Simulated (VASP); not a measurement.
A run of VASP 6.6.1:

Contents of INCAR:

```
PREC = Accurate
ENCUT = 520
EDIFF = 1E-7
ISMEAR = 0
SIGMA = 0.05
LREAL = F
LASPH = T
NELM = 80
ALGO = Normal
ISIF = 2
LWAVE = F
LCHARG = F
GGA = CA
NBANDS = 26
```

Contents of KPOINTS:

```
regular mesh
0
Gamma
  12 12 4
```

File POSCAR:

```
C
1.0
    2.4024880687      0.0000000000      0.0000000000
   -1.2012440343      2.0806156998      0.0000000000
    0.0000000000      0.0000000000      8.7892647126
C
8
Direct
    0.0000000000      0.0000000000      0.0914756587
    0.0000000000      0.0000000000      0.5914756587
    0.0000000000      0.0000000000      0.4085243413
    0.0000000000      0.0000000000      0.9085243413
    0.3333333333      0.6666666667      0.1566801912
    0.6666666667      0.3333333333      0.6566801912
    0.3333333333      0.6666666667      0.3433198088
    0.6666666667      0.3333333333      0.8433198088
```

Potentials or basis: VASP PAW LDA potentials, release 64 (C).

The run is started by

```console
$ cat potpaw_LDA.64/C/POTCAR > POTCAR
$ mpirun -np 1 vasp_std > vasp.out
```

Hardware: 1 thread of Intel(R) Xeon(R) 6975P-C (Granite Rapids) (shared host).

Task: How long does it take, and how much memory?

Result: It took 30 s on 1 thread of Intel(R) Xeon(R) 6975P-C (Granite Rapids), on a shared host, peak memory 0.16 GiB. Counts: scf iterations 12, k points 57.
